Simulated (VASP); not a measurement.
# Si64C (a cell with a defect) in VASP: a series of runs

The runs below take Si64C (a cell with a defect) through single point, with PBEsol, r2SCAN, HSE06.

Everything below comes from runs of VASP 6.6.1. Logs are shortened: lines on timing, memory, paths and dates and some standing lists are left out, and cuts for length are marked.

## Step 1: The cell of the first run

The cell holds a defect, 65 atoms: a = 10.866 Å, b = 10.866 Å, c = 10.866 Å, α = 90.00°, β = 90.00°, γ = 90.00°.

## Step 2: Single point, PBEsol

Input file INCAR:

```
PREC = Accurate
ENCUT = 520
EDIFF = 1E-6
ISMEAR = -1
SIGMA = 0.05
LREAL = Auto
LASPH = True
NELM = 120
ALGO = Normal
ISIF = 2
LWAVE = False
LCHARG = False
GGA = PS
ISYM = -1
NBANDS = 168
GGA_COMPAT = False
```

Input file KPOINTS:

```
explicit points
1
Reciprocal
  0.25000000   0.25000000   0.25000000 1
```

Input file POSCAR:

```
Si64C
1.0
   10.8655790000      0.0000000000      0.0000000000
    0.0000000000     10.8655790000      0.0000000000
    0.0000000000      0.0000000000     10.8655790000
Si C
64 1
Direct
    0.9987160000      0.9989730000      0.9970090000
    0.0048890000      0.0050540000      0.4980180000
    0.0005350000      0.5041060000      0.0002720000
    0.0140090000      0.4886790000      0.4941740000
    0.5039070000      0.0007380000      0.0004350000
    0.4885450000      0.0141550000      0.4943800000
    0.5039390000      0.5041990000      0.9972770000
    0.5018730000      0.5020360000      0.4985800000
    0.1237040000      0.1239440000      0.1210760000
    0.1186120000      0.1187390000      0.6445980000
    0.1268970000      0.6305460000      0.1228930000
    0.1275670000      0.6234530000      0.6221720000
    0.6303250000      0.1271730000      0.1230220000
    0.6233430000      0.1277620000      0.6222450000
    0.6277180000      0.6279860000      0.1253470000
    0.6279820000      0.6281590000      0.6224310000
    0.2515570000      0.2517760000      0.0017410000
    0.2554380000      0.2552830000      0.5573390000
    0.2514540000      0.7522690000      0.9983500000
    0.2517030000      0.7517270000      0.4998400000
    0.7519180000      0.2516580000      0.9983480000
    0.7515560000      0.2518440000      0.4998230000
    0.7519180000      0.7521030000      0.9987220000
    0.7525930000      0.7528730000      0.4969620000
    0.3795300000      0.3797490000      0.1214700000
    0.3895830000      0.3895850000      0.6455220000
    0.3789200000      0.8735210000      0.1221530000
    0.3752620000      0.8804710000      0.6230780000
    0.8732620000      0.3792070000      0.1220010000
    0.8803290000      0.3754820000      0.6229540000
    0.8757840000      0.8760540000      0.1264160000
    0.8783750000      0.8785240000      0.6219440000
    0.2494030000      0.9948380000      0.2414110000
    0.2533380000      0.9971800000      0.7581870000
    0.2529410000      0.5061710000      0.2432680000
    0.2499280000      0.5077460000      0.7579960000
    0.7512720000      0.0018960000      0.2507460000
    0.7498470000      0.0016450000      0.7455090000
    0.7511390000      0.5020550000      0.2503500000
    0.7542720000      0.5024240000      0.7459720000
    0.3632760000      0.1371950000      0.3519750000
    0.3775910000      0.1267870000      0.8789450000
    0.3755660000      0.6266470000      0.3745290000
    0.3793150000      0.6321320000      0.8752490000
    0.8768650000      0.1281100000      0.3745780000
    0.8725080000      0.1248470000      0.8750470000
    0.8818380000      0.6215190000      0.3756520000
    0.8770360000      0.6277560000      0.8730150000
    0.9945340000      0.2497230000      0.2412890000
    0.9969860000      0.2534720000      0.7580890000
    0.0016270000      0.7514760000      0.2507200000
    0.0015410000      0.7500080000      0.7454730000
    0.5059100000      0.2532610000      0.2433550000
    0.5075990000      0.2499720000      0.7581160000
    0.5017870000      0.7513750000      0.2504560000
    0.5022790000      0.7544830000      0.7459680000
    0.1369660000      0.3634300000      0.3518580000
    0.1266030000      0.3777810000      0.8788180000
    0.1278900000      0.8769390000      0.3746080000
    0.1245740000      0.8728010000      0.8750550000
    0.6265960000      0.3757920000      0.3745140000
    0.6318740000      0.3796410000      0.8753000000
    0.6212420000      0.8820740000      0.3757120000
    0.6275180000      0.8772820000      0.8731150000
    0.2472430000      0.2474640000      0.3966940000
```

Potentials or basis: VASP PAW PBE potentials, release 64 (Si, C).

On the command line:

```console
$ cat potpaw_PBE.64/Si/POTCAR potpaw_PBE.64/C/POTCAR > POTCAR
$ mpirun -np 1 vasp_std > vasp.out
```

OUTCAR:

```text
PREC = Accurate
   ENCUT = 520
   EDIFF = 1E-6
   ISMEAR = -1
   LREAL = Auto
   LASPH = True
   NELM = 120
   ISIF = 2
   GGA = PS
   ISYM = -1

 ion  position               nearest neighbor table
   1  0.999  0.999  0.997-   9 2.35  60 2.35  46 2.35  31 2.35
   2  0.005  0.005  0.498-  45 2.35  59 2.35  10 2.36  32 2.36
   3  0.001  0.504  0.000-  58 2.35  29 2.35  48 2.35  11 2.36
   4  0.014  0.489  0.494-  30 2.36  12 2.37  47 2.41  57 2.46
   5  0.504  0.001  0.000-  42 2.35  27 2.35  64 2.35  13 2.36
   6  0.489  0.014  0.494-  28 2.36  14 2.37  63 2.41  41 2.46
[... 9 lines left out ...]
  16  0.628  0.628  0.622-  24 2.35  56 2.36  40 2.36   8 2.36
  17  0.252  0.252  0.002-  42 2.35  58 2.35   9 2.35  25 2.36
  18  0.255  0.255  0.557-  65 1.75  26 2.27  10 2.30  41 2.83  57 2.83
  19  0.251  0.752  0.998-  60 2.33  11 2.33  44 2.33  27 2.34
  20  0.252  0.752  0.500-  43 2.35  59 2.35  12 2.35  28 2.36
  21  0.752  0.252  0.998-  13 2.33  46 2.33  62 2.33  29 2.34
  22  0.752  0.252  0.500-  61 2.35  45 2.35  14 2.35  30 2.36
  23  0.752  0.752  0.999-  15 2.35  48 2.35  64 2.35  31 2.36
  24  0.753  0.753  0.497-  16 2.35  32 2.36  63 2.40  47 2.40
[... 14 lines left out ...]
  39  0.751  0.502  0.250-  29 2.34  15 2.35  61 2.35  47 2.36
  40  0.754  0.502  0.746-  62 2.35  48 2.35  16 2.36  30 2.36
  41  0.363  0.137  0.352-  65 1.81  33 2.32  53 2.32   6 2.46  18 2.83
  42  0.378  0.127  0.879-  17 2.35   5 2.35  54 2.35  34 2.35
  43  0.376  0.627  0.375-  20 2.35  35 2.35   8 2.35  55 2.35
  44  0.379  0.632  0.875-  19 2.33  36 2.33   7 2.35  56 2.35
  45  0.877  0.128  0.375-  49 2.34  22 2.35   2 2.35  37 2.36
  46  0.873  0.125  0.875-  50 2.32  21 2.33   1 2.35  38 2.36
  47  0.882  0.622  0.376-  51 2.35  39 2.36  24 2.40   4 2.41
  48  0.877  0.628  0.873-  52 2.35   3 2.35  23 2.35  40 2.35
  49  0.995  0.250  0.241-  57 2.32  29 2.32  45 2.34   9 2.35
  50  0.997  0.253  0.758-  46 2.32  10 2.33  30 2.35  58 2.35
  51  0.002  0.751  0.251-  11 2.35  31 2.35  47 2.35  59 2.36
  52  0.002  0.750  0.745-  48 2.35  32 2.35  60 2.36  12 2.36
  53  0.506  0.253  0.243-  41 2.32  13 2.33  61 2.35  25 2.35
  54  0.508  0.250  0.758-  62 2.33  26 2.33  42 2.35  14 2.35
  55  0.502  0.751  0.250-  27 2.34  15 2.35  43 2.35  63 2.36
  56  0.502  0.754  0.746-  44 2.35  64 2.35  16 2.36  28 2.36
  57  0.137  0.363  0.352-  65 1.81  49 2.32  35 2.32   4 2.46  18 2.83
  58  0.127  0.378  0.879-  17 2.35   3 2.35  36 2.35  50 2.35
  59  0.128  0.877  0.375-  33 2.34  20 2.35   2 2.35  51 2.36
  60  0.125  0.873  0.875-  34 2.32  19 2.33   1 2.35  52 2.36
  61  0.627  0.376  0.375-  22 2.35  53 2.35  39 2.35   8 2.35
  62  0.632  0.380  0.875-  21 2.33  54 2.33   7 2.35  40 2.35
  63  0.621  0.882  0.376-  37 2.35  55 2.36  24 2.40   6 2.41
  64  0.628  0.877  0.873-  38 2.35   5 2.35  23 2.35  56 2.35
  65  0.247  0.247  0.397-  18 1.75  57 1.81  41 1.81

IMPORTANT INFORMATION: All symmetrisations will be switched off!
NOSYMM: (Re-)initialisation of all symmetry stuff for point group C_1.

----------------------------------------------------------------------------------------

                                     Primitive cell

  volume of cell :    1282.7990

  direct lattice vectors                    reciprocal lattice vectors
    10.865579000  0.000000000  0.000000000     0.092033752  0.000000000  0.000000000
     0.000000000 10.865579000  0.000000000     0.000000000  0.092033752  0.000000000
     0.000000000  0.000000000 10.865579000     0.000000000  0.000000000  0.092033752

  length of vectors
    10.865579000 10.865579000 10.865579000     0.092033752  0.092033752  0.092033752

  position of ions in fractional coordinates (direct lattice)
     0.998716000  0.998973000  0.997009000
     0.004889000  0.005054000  0.498018000
     0.000535000  0.504106000  0.000272000
     0.014009000  0.488679000  0.494174000
     0.503907000  0.000738000  0.000435000
     0.488545000  0.014155000  0.494380000
[... 57 lines left out ...]
     0.627518000  0.877282000  0.873115000
     0.247243000  0.247464000  0.396694000

  ion indices of the primitive-cell ions
   primitive index   ion index
                 1           1
                 2           2
                 3           3
                 4           4
                 5           5
                 6           6
[... 57 lines left out ...]
                64          64
                65          65

----------------------------------------------------------------------------------------

 KPOINTS: explicit points

Read explicit list of k-points.

 Found      1 k-points:

 Following reciprocal coordinates:
            Coordinates               Weight
  0.250000  0.250000  0.250000      1.000000
   k-points           NKPTS =      1   k-points in BZ     NKDIM =      1   number of bands    NBANDS=    168
   number of dos      NEDOS =    301   number of ions     NIONS =     65
   total plane-waves  NPLWV = 592704
   dimension x,y,z NGX =    84 NGY =   84 NGZ =   84
   dimension x,y,z NGXF=   168 NGYF=  168 NGZF=  168
   ions per type =              64   1
   NGX,Y,Z   is equivalent  to a cutoff of  12.85, 12.85, 12.85 a.u.
   NGXF,Y,Z  is equivalent  to a cutoff of  25.70, 25.70, 25.70 a.u.
 SYSTEM =  unknown system
   PREC   = accura    normal or accurate (medium, high low for compatibility)
   ISTART =      0    job   : 0-new  1-cont  2-samecut
   ICHARG =      2    charge: 1-file 2-atom 10-const
   ISPIN  =      1    spin polarized calculation?
   LNONCOLLINEAR =      F non collinear calculations
   LSORBIT =      F    spin-orbit coupling
   LASPH  =      T    aspherical Exc in radial PAW
   ENCUT  =  520.0 eV  38.22 Ry    6.18 a.u.  20.20 20.20 20.20*2*pi/ulx,y,z
   NELM   =    120;   NELMIN=  2; NELMDL= -5     # of ELM steps
   EDIFF  = 0.1E-05   stopping-criterion for ELM
   LREAL  =      T    real-space projection
   EDIFFG = 0.1E-04   stopping-criterion for IOM
   NSW    =      0    number of steps for IOM
   IBRION =     -1    ionic relax: 0-MD 1-quasi-New 2-CG
   NFREE  =      0    steps in history (QN), initial steepest desc. (CG)
   ISIF   =      2    stress and relaxation
   ISYM   =     -1    0-nonsym 1-usesym 2-fastsym
   POTIM  = 0.5000    time-step for ionic-motion
   TEBEG  =    0.0;   TEEND  =   0.0 temperature during run
   PSTRESS=    0.0 pullay stress
   NELECT =     260.0000    total number of electrons
   NUPDOWN=      -1.0000    fix difference up-down
   EMIN   =  10.00;   EMAX   =-10.00  energy-range for DOS
   EFERMI =   0.00;   METHOD = LEGACY
   ISMEAR =    -1;   SIGMA  =   0.05  broadening in eV -4-tet -1-fermi 0-gaus
   EFERMI_NEDOS =   21; number of points for ismear=-14 and -15
   IALGO  =     38    algorithm
   IMIX   =      4    mixing-type and parameters
     AMIX     =   0.40;   BMIX     =  1.00
     AMIX_MAG =   1.60;   BMIX_MAG =  1.00
  volume/ion in A,a.u.               =      19.74       133.18
  Fermi-wavevector in a.u.,A,eV,Ry     =   0.961641  1.817238 12.582040  0.924754
  Thomas-Fermi vector in A             =   2.091031
   LORBIT       =      0    0 simple, 1 ext, 2 COOP (PROOUT), +10 PAW based schemes
   GGA     = PS    functional components
   LHFCALC =     F    Hartree Fock is set to
   AEXX    =    0.0000 exact exchange contribution
   IVDW    =     0    specifies the selected vdW correction
   LEPSILON=     F    determine dielectric tensor
   LRPA    =     F    only Hartree local field effects (RPA)
 non-spin polarized calculation
  energy-cutoff  :      520.00
  volume of cell :     1282.80
 maximum number of plane-waves:     34484
 NGX is ok and might be reduce to    80

 number of electron     260.0000004 magnetization

 Free energy of the ion-electron system (eV)
  ---------------------------------------------------
  ext. energy  EPLUGINS =         0.00000000
  ---------------------------------------------------
  free energy    TOTEN  =      -373.92742362 eV

  energy without entropy =     -373.91549614  energy(sigma->0) =     -373.92145988

 E-fermi :   6.1139     XC(G=0):  -9.5859

 val. band max:        5.8872123601   @ k =   0.2500   0.2500   0.2500
 cond. band min:       6.3419348225   @ k =   0.2500   0.2500   0.2500
 fundamental gap:      0.4547224624
 Fermi energy:         6.1138588042

 k-point     1 :       0.2500    0.2500    0.2500
  band No.  band energies     occupation
      1      -7.0363      2.00000
      2      -5.9027      2.00000
      3      -5.4622      2.00000
      4      -5.4481      2.00000
      5      -5.2682      2.00000
      6      -4.9497      2.00000
[... 134 lines left out ...]
    141       7.6044      0.00000
    142       7.6514      0.00000
 [bands above 142 left out]

------------------------ aborting loop because EDIFF is reached ----------------------------------------

  FORCE on cell =-STRESS in cart. coord.  units (eV):
  Direction    XX          YY          ZZ          XY          YZ          ZX
  --------------------------------------------------------------------------------------
  -------------------------------------------------------------------------------------
  Total        1.3686914      1.3576912     14.6032156     -5.3184440     -8.7494858     -8.7195381
  in kB        1.7094543      1.6957154     18.2389763     -6.6425763    -10.9278442    -10.8904403
  external PRESSURE =       7.2147153 kB  Pullay stress =       0.0000000 kB

 VOLUME and BASIS-vectors are now :
 -----------------------------------------------------------------------------
  energy-cutoff  :      520.00
  volume of cell :     1282.80
      direct lattice vectors                 reciprocal lattice vectors
    10.865579000  0.000000000  0.000000000     0.092033752  0.000000000  0.000000000
     0.000000000 10.865579000  0.000000000     0.000000000  0.092033752  0.000000000
     0.000000000  0.000000000 10.865579000     0.000000000  0.000000000  0.092033752

 POSITION                                       TOTAL-FORCE (eV/Angst)
 -----------------------------------------------------------------------------------
     10.85163     10.85442     10.83308        -0.005512     -0.001627      0.008819
      0.05312      0.05491      5.41125        -0.007460     -0.009160     -0.004159
      0.00581      5.47740      0.00296        -0.002808      0.001942      0.003839
      0.15222      5.30978      5.36949        -0.001126      0.001287     -0.002241
      5.47524      0.00802      0.00473         0.000640      0.000378      0.004420
      5.30832      0.15380      5.37172        -0.009171      0.005761     -0.006931
[... 57 lines left out ...]
      6.81835      9.53218      9.48690        -0.000908     -0.005595      0.000472
      2.68644      2.68884      4.31031         0.001916      0.000861     -0.038085
 -----------------------------------------------------------------------------------
    total drift:                               -0.007346      0.000361     -0.021304

  FREE ENERGIE OF THE ION-ELECTRON SYSTEM (eV)
  ---------------------------------------------------
  free  energy   TOTEN  =      -373.9274236174 eV

  energy  without entropy=     -373.9154961395  energy(sigma->0) =     -373.92145988
```

It took 6.5 min on 1 thread of Intel Xeon 6975P-C (Granite Rapids), shared host; peak memory 1.1 GiB.

What came out:

| Item | Value |
| --- | --- |
| Free energy | -373.9274 eV |
| Pressure | 0.7 GPa |
| Largest force | 0.057 eV/Å |

Forces in eV/Å, atoms in the order of the input:
```
Si  -0.006 -0.002  0.009
Si  -0.007 -0.009 -0.004
Si  -0.003  0.002  0.004
Si  -0.001  0.001 -0.002
Si   0.001  0.000  0.004
Si  -0.009  0.006 -0.007
Si   0.001  0.008 -0.004
Si  -0.005 -0.010 -0.010
Si   0.001  0.002 -0.009
Si   0.015  0.012  0.000
Si   0.002  0.001  0.000
Si  -0.004  0.008 -0.003
Si  -0.006  0.003 -0.002
Si   0.009 -0.010 -0.001
Si  -0.003 -0.001  0.007
Si  -0.001  0.001  0.015
Si  -0.003  0.000  0.010
Si  -0.031 -0.022  0.042
Si  -0.001 -0.007  0.005
Si   0.000 -0.004  0.001
Si   0.000  0.005  0.005
Si   0.000  0.002  0.001
Si   0.001  0.004 -0.001
Si   0.008  0.003 -0.003
Si  -0.004  0.000  0.011
Si   0.016  0.019  0.009
Si   0.001  0.005 -0.004
Si   0.004 -0.001 -0.007
Si   0.003  0.001 -0.003
Si  -0.004  0.001  0.000
Si   0.004  0.000 -0.006
Si  -0.001  0.000 -0.013
Si  -0.003 -0.009  0.000
Si  -0.009 -0.006  0.011
Si   0.010  0.000 -0.009
Si  -0.003 -0.017  0.001
Si   0.000 -0.007  0.011
Si  -0.008  0.014 -0.002
Si   0.002  0.001 -0.003
Si   0.008  0.006 -0.011
Si   0.028 -0.024  0.002
Si  -0.001  0.000 -0.009
Si   0.001  0.000  0.010
Si   0.005  0.004  0.008
Si  -0.004 -0.001 -0.003
Si   0.008  0.005 -0.012
Si   0.001 -0.001  0.004
Si  -0.001 -0.003  0.004
Si  -0.003 -0.009 -0.001
Si  -0.006 -0.003  0.011
Si  -0.004  0.002  0.003
Si   0.011 -0.009 -0.002
Si   0.007  0.005 -0.010
Si  -0.010  0.009  0.004
Si   0.001 -0.005 -0.005
Si   0.005  0.001 -0.002
Si  -0.019  0.027  0.002
Si   0.004 -0.003 -0.010
Si  -0.002  0.004 -0.004
Si   0.008  0.004 -0.011
Si  -0.010  0.002  0.012
Si   0.003 -0.010  0.004
Si   0.006  0.006 -0.001
Si  -0.001 -0.006  0.000
C    0.002  0.001 -0.038
```

Caveat: the PAW data sets were made with another functional, which shifts forces and pressure a little.

## Step 3: Single point, r2SCAN

POSCAR is that of step 2.

Input file INCAR.step1:

```
SYSTEM = Si64C
ALGO = Normal ; EDIFF = 1E-5
ENCUT = 580 ; GGA = PE
GGA_COMPAT = .False. ; ISMEAR = -1
ISYM = -1 ; LASPH = .True.
LCHARG = .False. ; LREAL = Auto
LWAVE = .True. ; NBANDS = 168
NELM = 120 ; PREC = Accurate
SIGMA = 0.05
```

Input file INCAR.step2:

```
SYSTEM = Si64C
ALGO = Normal ; EDIFF = 1E-6
ENCUT = 580 ; GGA_COMPAT = .False.
ISIF = 2 ; ISMEAR = -1
ISTART = 1 ; ISYM = -1
LASPH = .True. ; LCHARG = .False.
LMIXTAU = .True. ; LREAL = Auto
LWAVE = .False. ; METAGGA = R2SCAN
NBANDS = 168 ; NELM = 120
PREC = Accurate ; SIGMA = 0.05
```

KPOINTS is that of step 2.

Potentials or basis: VASP PAW PBE potentials, release 64 (Si, C).

On the command line:

```console
$ cat potpaw_PBE.64/Si/POTCAR potpaw_PBE.64/C/POTCAR > POTCAR
$ cp INCAR.step1 INCAR
$ mpirun -np 1 vasp_std > vasp.out
$ cp INCAR.step2 INCAR
$ mpirun -np 1 vasp_std > vasp.out
```

Run time: 25 min. Hardware: 1 thread of Intel Xeon 6975P-C (Granite Rapids), shared host; peak memory 1.6 GiB.

It converged, with:

```
Free energy            : -567.8181 eV
Pressure               : 1.0 GPa
Largest force          : 0.382 eV/Å
Band gap on the k mesh : 0.60 eV
```

Forces on the atoms (eV/Å):
```
Si   0.005  0.010  0.031
Si  -0.014 -0.015  0.028
Si   0.006 -0.007  0.005
Si  -0.051  0.045  0.029
Si  -0.009  0.007  0.004
Si   0.034 -0.045  0.022
Si   0.000  0.006  0.004
Si  -0.009 -0.015  0.015
Si  -0.029 -0.026 -0.027
Si   0.101  0.098  0.001
Si   0.016 -0.011  0.001
Si   0.011  0.012  0.006
Si  -0.017  0.015 -0.002
Si   0.012  0.006  0.007
Si  -0.005 -0.002  0.004
Si   0.009  0.013  0.006
Si   0.004  0.007 -0.001
Si  -0.070 -0.056 -0.371
Si   0.019 -0.006  0.021
Si   0.002 -0.001  0.001
Si   0.001  0.028  0.020
Si   0.005  0.006  0.001
Si   0.002  0.006  0.008
Si   0.012  0.003  0.030
Si   0.004  0.008 -0.003
Si  -0.084 -0.080 -0.022
Si  -0.051  0.015 -0.011
Si  -0.001 -0.012 -0.004
Si   0.012 -0.052 -0.010
Si  -0.014 -0.004  0.002
Si   0.004  0.000 -0.022
Si  -0.022 -0.021 -0.026
Si   0.035  0.024 -0.003
Si  -0.058  0.003 -0.008
Si  -0.014 -0.019 -0.021
Si   0.064 -0.017 -0.017
Si  -0.002  0.001  0.002
Si  -0.001  0.010  0.012
Si   0.018 -0.002 -0.007
Si   0.009  0.009 -0.001
Si  -0.070  0.085  0.006
Si   0.008 -0.018  0.006
Si   0.005 -0.008  0.008
Si  -0.038 -0.005  0.017
Si  -0.007  0.001 -0.013
Si   0.009  0.034 -0.006
Si  -0.018  0.013 -0.026
Si  -0.003 -0.004 -0.004
Si   0.031  0.027 -0.002
Si   0.003 -0.051 -0.006
Si   0.006  0.001 -0.006
Si   0.006 -0.001  0.012
Si  -0.011 -0.021 -0.020
Si  -0.007  0.078 -0.015
Si   0.000  0.011 -0.011
Si   0.005  0.004  0.006
Si   0.089 -0.069  0.011
Si  -0.015  0.007  0.005
Si   0.002  0.001 -0.015
Si   0.038  0.002 -0.004
Si  -0.018  0.007  0.008
Si  -0.008 -0.052  0.010
Si   0.020 -0.013 -0.031
Si  -0.003 -0.009 -0.007
C    0.040  0.042  0.376
```

Stress tensor (GPa, compression positive):
```
 0.38 -0.52 -0.99
-0.52  0.38 -0.99
-0.99 -0.99  2.17
```

Levels at points of the mesh, in eV from the valence-band top:
```csv
k point,band 128,band 129,band 130,band 131,band 132,band 133
"(0.25, 0.25, 0.25)",-0.63,-0.52,0.00,0.60,0.84,1.08
```

Caveat: the PAW data sets were made with another functional, which shifts forces and pressure a little.

(Continued in part 2 of 2.)
